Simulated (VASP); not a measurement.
Input of a VASP 6.6.1 run:

Contents of INCAR:

```
PREC     = Accurate       # precision mode
ENCUT    = 500            # plane-wave cutoff, eV
EDIFF    = 1E-7           # SCF threshold, eV
ISMEAR   = 0              # smearing method
SIGMA    = 0.2            # smearing width, eV
LREAL    = False          # projectors in reciprocal space
LASPH    = True           # aspherical terms in the spheres
NELM     = 200            # most SCF steps
ALGO     = Normal         # electronic algorithm
ISIF     = 3              # what is computed and relaxed
LWAVE    = False          # write WAVECAR
LCHARG   = False          # write CHGCAR
GGA      = PE             # functional
IBRION   = 2              # ionic algorithm
NSW      = 36             # ionic steps
EDIFFG   = -0.08          # ionic threshold
GGA_COMPAT= False        
NELMIN   = 4            
LMAXMIX  = 6              # l up to which the mixer works
```

Contents of KPOINTS:

```
Automatic mesh
0
Gamma
  4 4 4
```

POSCAR

```
PrHRh3
1.0
    4.5276244500      0.0000000000      0.0000000000
    0.0000000000      4.5276244500      0.0000000000
    0.0000000000      0.0000000000      4.5843586100
Pr H Rh
1 1 3
Direct
    0.0000000000      0.0000000000      0.5000000000
    0.5000000000      0.5000000000      0.5000000000
    0.5000000000      0.0000000000      0.5000000000
    0.0000000000      0.5000000000      0.5000000000
    0.0000000000      0.0000000000      0.0000000000
```

Potentials or basis: VASP PAW PBE potentials, release 64 (Pr_3, H, Rh_pv), 4f in core.

Launch:

```bash
$ cat potpaw_PBE.64/Pr_3/POTCAR potpaw_PBE.64/H/POTCAR potpaw_PBE.64/Rh_pv/POTCAR > POTCAR
$ mpirun -np 1 vasp_std > vasp.out
```

Estimate the band gap on the k mesh.

zero (an odd number of electrons rules out a gap without spin polarisation).

What does it give for the relaxed volume?

25.74 Å³/atom.

Final structure:
```
Pr H Rh
1.0
     5.02069    0.00000    0.00000
     0.00000    5.02069    0.00000
     0.00000    0.00000    5.10540
Pr H Rh
1 1 3
Direct
  0.00000 0.00000 0.50000
  0.50000 0.50000 0.50000
  0.50000 0.00000 0.50000
  0.00000 0.50000 0.50000
  0.00000 0.00000 0.00000
```

Caveat: the volume moved by over 15 % at a fixed basis, so the end points are rough; spin-orbit coupling is left out, which moves the levels of the heavy elements; the 4f electrons are frozen in the core, so they carry no moment and show no levels. Spin polarisation is off, so any magnetic state and its effect on volume and gap are missing.

The PBE cell relaxation behind this (5 atoms in its input) took 1.9 min on one MPI rank of Intel Xeon 6975P-C (Granite Rapids). The host was shared with other jobs, which can slow a run.
